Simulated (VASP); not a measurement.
# MnNiSb (P1) in VASP: single point with PBE

Aim: the single point of MnNiSb with PBE.

Program: VASP 6.6.1. These are calculated values, not measurements. Logs are shortened: lines on timing, memory, paths and dates and some standing lists are left out, and cuts for length are marked.

## 1. The cell of the first run

The typed cell holds 3 atoms: a = 4.204 Å, b = 4.205 Å, c = 4.160 Å, α = 59.44°, β = 60.22°, γ = 59.61°.

## 2. Single point, PBE

POSCAR reads:

```
MnNiSb
1.0
   -0.0036320000      2.9508240000      2.9937640000
    2.9691690000      0.0131890000      2.9769430000
    2.9593450000      2.9241800000      0.0230130000
Ni Mn Sb
1 1 1
Direct
    0.2473970000      0.2460700000      0.3038130000
    0.9881690000      0.9709890000      0.0394040000
    0.4749200000      0.5185040000      0.4947470000
```

INCAR.step1 reads:

```
PREC = Accurate
ENCUT = 520
EDIFF = 1E-6
ISMEAR = -1
SIGMA = 0.1
LREAL = F
LASPH = T
NELM = 120
ALGO = Normal
ISIF = 2
LWAVE = F
LCHARG = T
LMAXMIX = 4
GGA = PE
NBANDS = 21
GGA_COMPAT = F
NEDOS = 2001
LORBIT = 11
```

KPOINTS.step1 reads:

```
Automatic mesh
0
Gamma
  5 5 5
  0 0 0.5
```

INCAR.step2 reads:

```
PREC = Accurate
ENCUT = 520
EDIFF = 1E-6
ISMEAR = -5
SIGMA = 0.1
LREAL = F
LASPH = T
NELM = 120
ALGO = Normal
ISIF = 2
LWAVE = F
LCHARG = F
LMAXMIX = 4
GGA = PE
LORBIT = 11
NBANDS = 21
NEDOS = 1001
ICHARG = 11
GGA_COMPAT = F
```

KPOINTS.step2 reads:

```
Automatic mesh
0
Gamma
  8 8 8
```

Potentials or basis: VASP PAW PBE potentials, release 64 (Ni, Mn_pv, Sb).

The run is started by

```sh
cat potpaw_PBE.64/Ni/POTCAR potpaw_PBE.64/Mn_pv/POTCAR potpaw_PBE.64/Sb/POTCAR > POTCAR
cp INCAR.step1 INCAR
cp KPOINTS.step1 KPOINTS
mpirun -np 1 vasp_std > vasp.out
cp INCAR.step2 INCAR
cp KPOINTS.step2 KPOINTS
mpirun -np 1 vasp_std > vasp.out
```

OUTCAR:

```text
PREC = Accurate
   ENCUT = 520
   EDIFF = 1E-6
   ISMEAR = -5
   LREAL = F
   LASPH = T
   NELM = 120
   ISIF = 2
   GGA = PE
   LORBIT = 11
   ICHARG = 11

 ion  position               nearest neighbor table
   1  0.247  0.246  0.304-   3 2.38   2 2.47   3 2.50   2 2.50   2 2.55   3 2.66   2 2.74   3 2.75

   2  0.988  0.971  0.039-   1 2.47   1 2.50   1 2.55   1 2.74   3 2.76   3 2.88   3 2.96   3 2.98
                             3 3.08   3 3.10
   3  0.475  0.519  0.495-   1 2.38   1 2.50   1 2.66   1 2.75   2 2.76   2 2.88   2 2.96   2 2.98
                             2 3.08   2 3.10

  LATTYP: Found a triclinic cell.
 ALAT       =     7.2209705172
 B/A-ratio  =     0.5810669762
 C/A-ratio  =     0.5822708161
 COS(alpha) =     0.0026373954
 COS(beta)  =     0.2908660354
 COS(gamma) =     0.8671800655

  Lattice vectors:

 A1 = (   2.9531530000,   2.8843470000,  -5.9246810000)
 A2 = (   2.9629770000,  -0.0266440000,  -2.9707510000)
 A3 = (  -2.9691690000,  -0.0131890000,  -2.9769430000)

Analysis of symmetry for initial positions (statically):
=====================================================================
 Subroutine PRICEL returns:
 Original cell was already a primitive cell.

 Routine SETGRP: Setting up the symmetry group for a
 triclinic supercell.

 Subroutine GETGRP returns: Found  1 space group operations
 (whereof  1 operations were pure point group operations)
 out of a pool of  2 trial point group operations.

The static configuration has the point symmetry C_1 .

Analysis of symmetry for dynamics (positions and initial velocities):
=====================================================================
 Subroutine PRICEL returns:
 Original cell was already a primitive cell.

 Routine SETGRP: Setting up the symmetry group for a
 triclinic supercell.

 Subroutine GETGRP returns: Found  1 space group operations
 (whereof  1 operations were pure point group operations)
 out of a pool of  2 trial point group operations.

The dynamic configuration has the point symmetry C_1 .

 Subroutine INISYM returns: Found  1 space group operations
 (whereof  1 operations are pure point group operations),
 and found     1 'primitive' translations

----------------------------------------------------------------------------------------

                                     Primitive cell

  volume of cell :      51.7023

  direct lattice vectors                    reciprocal lattice vectors
    -0.003632000  2.950824000  2.993764000    -0.168364075  0.169073099  0.167175349
     2.969169000  0.013189000  2.976943000     0.168007878 -0.171359113  0.169105109
     2.959345000  2.924180000  0.023013000     0.169140373  0.172135469 -0.169461305

  length of vectors
     4.203569716  4.204560396  4.160418380     0.291341332  0.293576448  0.294883400

  position of ions in fractional coordinates (direct lattice)
     0.247397000  0.246070000  0.303813000
     0.988169000  0.970989000  0.039404000
     0.474920000  0.518504000  0.494747000

  ion indices of the primitive-cell ions
   primitive index   ion index
                 1           1
                 2           2
                 3           3

----------------------------------------------------------------------------------------

 KPOINTS: Automatic mesh

Automatic generation of k-mesh.
 Grid dimensions read from file:
 generate k-points for:    8    8    8

 Generating k-lattice:

  Cartesian coordinates                     Fractional coordinates (reciprocal lattice)
    -0.021045509  0.021134137  0.020896919     0.125000000  0.000000000  0.000000000
     0.021000985 -0.021419889  0.021138139    -0.000000000  0.125000000 -0.000000000
     0.021142547  0.021516934 -0.021182663     0.000000000  0.000000000  0.125000000

  Length of vectors
     0.036417667  0.036697056  0.036860425

  Shift w.r.t. Gamma in fractional coordinates (k-lattice)
     0.000000000  0.000000000  0.000000000

 TETIRR: Found   1536 inequivalent tetrahedra from     3072

 Subroutine IBZKPT returns following result:
 ===========================================

 Found    260 irreducible k-points:

 Following reciprocal coordinates:
            Coordinates               Weight
  0.000000  0.000000  0.000000      1.000000
  0.125000  0.000000  0.000000      2.000000
  0.250000  0.000000  0.000000      2.000000
  0.375000 -0.000000  0.000000      2.000000
  0.500000  0.000000  0.000000      1.000000
 -0.000000  0.125000 -0.000000      2.000000
[... 16 lines left out ...]
  0.125000  0.375000 -0.000000      2.000000
  0.250000  0.375000 -0.000000      2.000000
 [... further k-points ...]
   k-points           NKPTS =    260   k-points in BZ     NKDIM =    260   number of bands    NBANDS=     21
   number of dos      NEDOS =   1001   number of ions     NIONS =      3
   total plane-waves  NPLWV =  32768
   dimension x,y,z NGX =    32 NGY =   32 NGZ =   32
   dimension x,y,z NGXF=    64 NGYF=   64 NGZF=   64
   ions per type =               1   1   1
   NGX,Y,Z   is equivalent  to a cutoff of  12.66, 12.65, 12.79 a.u.
   NGXF,Y,Z  is equivalent  to a cutoff of  25.31, 25.31, 25.57 a.u.
 SYSTEM =  unknown system
   PREC   = accura    normal or accurate (medium, high low for compatibility)
   ISTART =      0    job   : 0-new  1-cont  2-samecut
   ICHARG =     11    charge: 1-file 2-atom 10-const
   ISPIN  =      1    spin polarized calculation?
   LNONCOLLINEAR =      F non collinear calculations
   LSORBIT =      F    spin-orbit coupling
   LASPH  =      T    aspherical Exc in radial PAW
   ENCUT  =  520.0 eV  38.22 Ry    6.18 a.u.   7.82  7.82  7.74*2*pi/ulx,y,z
   NELM   =    120;   NELMIN=  2; NELMDL=  0     # of ELM steps
   EDIFF  = 0.1E-05   stopping-criterion for ELM
   LREAL  =      F    real-space projection
   EDIFFG = 0.1E-04   stopping-criterion for IOM
   NSW    =      0    number of steps for IOM
   IBRION =     -1    ionic relax: 0-MD 1-quasi-New 2-CG
   NFREE  =      0    steps in history (QN), initial steepest desc. (CG)
   ISIF   =      2    stress and relaxation
   ISYM   =      2    0-nonsym 1-usesym 2-fastsym
   POTIM  = 0.5000    time-step for ionic-motion
   TEBEG  =    0.0;   TEEND  =   0.0 temperature during run
   PSTRESS=    0.0 pullay stress
   NELECT =      28.0000    total number of electrons
   NUPDOWN=      -1.0000    fix difference up-down
   EMIN   =  10.00;   EMAX   =-10.00  energy-range for DOS
   EFERMI =   0.00;   METHOD = LEGACY
   ISMEAR =    -5;   SIGMA  =   0.10  broadening in eV -4-tet -1-fermi 0-gaus
   EFERMI_NEDOS =   21; number of points for ismear=-14 and -15
   IALGO  =     38    algorithm
   IMIX   =      4    mixing-type and parameters
     AMIX     =   0.40;   BMIX     =  1.00
     AMIX_MAG =   1.60;   BMIX_MAG =  1.00
  volume/ion in A,a.u.               =      17.23       116.30
  Fermi-wavevector in a.u.,A,eV,Ry     =   1.334415  2.521678 24.227386  1.780663
  Thomas-Fermi vector in A             =   2.463198
   LORBIT       =     11    0 simple, 1 ext, 2 COOP (PROOUT), +10 PAW based schemes
   GGA     = PE    functional components
   LHFCALC =     F    Hartree Fock is set to
   AEXX    =    0.0000 exact exchange contribution
   IVDW    =     0    specifies the selected vdW correction
   LEPSILON=     F    determine dielectric tensor
   LRPA    =     F    only Hartree local field effects (RPA)
 non-spin polarized calculation
 Fermi weights with tetrahedron method with Bloechl corrections
  energy-cutoff  :      520.00
  volume of cell :       51.70
 maximum number of plane-waves:      1404

 number of electron      28.0000002 magnetization

 Free energy of the ion-electron system (eV)
  ---------------------------------------------------
  ext. energy  EPLUGINS =         0.00000000
  ---------------------------------------------------
  free energy    TOTEN  =       -17.31015874 eV

  energy without entropy =      -17.31015874  energy(sigma->0) =      -17.31015874

 E-fermi :   8.4074     XC(G=0): -11.3505

 val. band max:        8.4198179115   @ k =   0.0000  -0.2500   0.2500
 cond. band min:       8.3733623261   @ k =   0.5000  -0.2500   0.3750
 fundamental gap:     -0.0464555854
 Fermi energy:         8.4073596465

 k-point     1 :       0.0000    0.0000    0.0000
  band No.  band energies     occupation
      1     -39.2999      2.00000
      2     -39.2759      2.00000
      3     -39.1587      2.00000
      4      -3.2762      2.00000
      5       4.9038      2.00000
      6       5.0159      2.00000
[... 13 lines left out ...]
     20      14.5828      0.00000
     21      14.7608      0.00000

 k-point     2 :       0.1250    0.0000    0.0000
  band No.  band energies     occupation
      1     -39.2999      2.00000
      2     -39.2760      2.00000
      3     -39.1588      2.00000
      4      -3.1107      2.00000
      5       4.7548      2.00000
      6       4.9229      2.00000
[... 13 lines left out ...]
     20      14.3713      0.00000
     21      14.6796      0.00000

 k-point     3 :       0.2500    0.0000    0.0000
  band No.  band energies     occupation
      1     -39.2999      2.00000
      2     -39.2765      2.00000
      3     -39.1589      2.00000
      4      -2.6473      2.00000
      5       3.9694      2.00000
      6       4.8439      2.00000
[... 13 lines left out ...]
     20      14.1231      0.00000
     21      15.1281      0.00000
[... 457 lines left out ...]
 k-point    23 :       0.1250    0.3750   -0.0000
  band No.  band energies     occupation
      1     -39.3005      2.00000
      2     -39.2764      2.00000
      3     -39.1590      2.00000
      4      -2.0638      2.00000
      5       3.1549      2.00000
      6       4.7737      2.00000
[... 13 lines left out ...]
     20      14.6697      0.00000
     21      15.4540      0.00000

 k-point    24 :       0.2500    0.3750   -0.0000
  band No.  band energies     occupation
      1     -39.3007      2.00000
      2     -39.2763      2.00000
      3     -39.1593      2.00000
      4      -1.9535      2.00000
      5       3.2904      2.00000
      6       4.9426      2.00000
[... 13 lines left out ...]
     20      15.6394      0.00000
     21      16.3524      0.00000

 [... further k-points ...]

------------------------ aborting loop because EDIFF is reached ----------------------------------------

  FORCE on cell =-STRESS in cart. coord.  units (eV):
  Direction    XX          YY          ZZ          XY          YZ          ZX
  --------------------------------------------------------------------------------------
  -------------------------------------------------------------------------------------
  Total       -1.6142644     -1.6235074     -1.5196332      0.0847451      0.2500426      1.5660619
  in kB      -50.0236303    -50.3100569    -47.0911506      2.6261219      7.7484452     48.5299066
  external PRESSURE =     -49.1416126 kB  Pullay stress =       0.0000000 kB

 VOLUME and BASIS-vectors are now :
 -----------------------------------------------------------------------------
  energy-cutoff  :      520.00
  volume of cell :       51.70
      direct lattice vectors                 reciprocal lattice vectors
    -0.003632000  2.950824000  2.993764000    -0.168364075  0.169073099  0.167175349
     2.969169000  0.013189000  2.976943000     0.168007878 -0.171359113  0.169105109
     2.959345000  2.924180000  0.023013000     0.169140373  0.172135469 -0.169461305

 POSITION                                       TOTAL-FORCE (eV/Angst)
 -----------------------------------------------------------------------------------
      1.62881      1.62167      1.48018        -0.667179     -1.151734     -0.524480
      2.99605      3.04394      5.84983         0.112632     -0.219976      0.149057
      3.00193      2.85497      2.97674         0.554547      1.371709      0.375424
 -----------------------------------------------------------------------------------
    total drift:                               -0.008382     -0.004620     -0.005540

  FREE ENERGIE OF THE ION-ELECTRON SYSTEM (eV)
  ---------------------------------------------------
  free  energy   TOTEN  =       -17.3101587440 eV

  energy  without entropy=      -17.3101587440  energy(sigma->0) =      -17.31015874

 total charge

# of ion       s       p       d       tot
------------------------------------------
    1        0.487   0.532   8.432   9.451
    2        0.265   6.174   5.148  11.587
    3        1.080   1.266   0.083   2.429
--------------------------------------------------
tot          1.832   7.972  13.663  23.467
```

Wall time 5.4 min (1 thread of Intel Xeon (Emerald Rapids), shared host); peak memory 0.43 GiB.

What came out:

- Valence electrons inside the program's atomic spheres: Ni 9.45; Mn 11.59; Sb 2.43

Levels at points of the mesh, in eV from the Fermi level:
```tsv
k point	band 11	band 12	band 13	band 14	band 15	band 16	band 17	band 18
(0.00, 0.00, 0.00)	-1.09	-0.99	-0.10	-0.10	1.84	1.95	2.23	2.89
(0.50, 0.00, 0.00)	-1.51	-0.97	-0.10	-0.02	0.14	2.05	2.49	3.24
(0.00, 0.50, 0.00)	-1.54	-1.04	-0.04	0.03	0.16	2.27	2.48	2.86
(0.50, 0.50, 0.00)	-2.04	-1.79	-0.42	-0.39	0.10	0.14	0.28	1.74
(0.00, 0.00, 0.50)	-1.41	-1.00	-0.08	0.00	0.19	2.16	2.54	2.95
(0.50, 0.00, 0.50)	-2.04	-1.93	-0.42	-0.36	0.06	0.12	0.27	1.69
(0.00, 0.50, 0.50)	-2.04	-1.84	-0.42	-0.36	0.08	0.13	0.28	1.71
(0.50, 0.50, 0.50)	-1.50	-1.25	-0.21	-0.17	-0.04	2.12	2.55	3.08
```

Caveat: the k points lie up to 0.37 Å⁻¹ apart; spin-orbit coupling is left out, which moves the levels of the heavy elements; the run has no spin polarisation. Spin polarisation is off, so any magnetic state and its effect on volume and gap are missing.
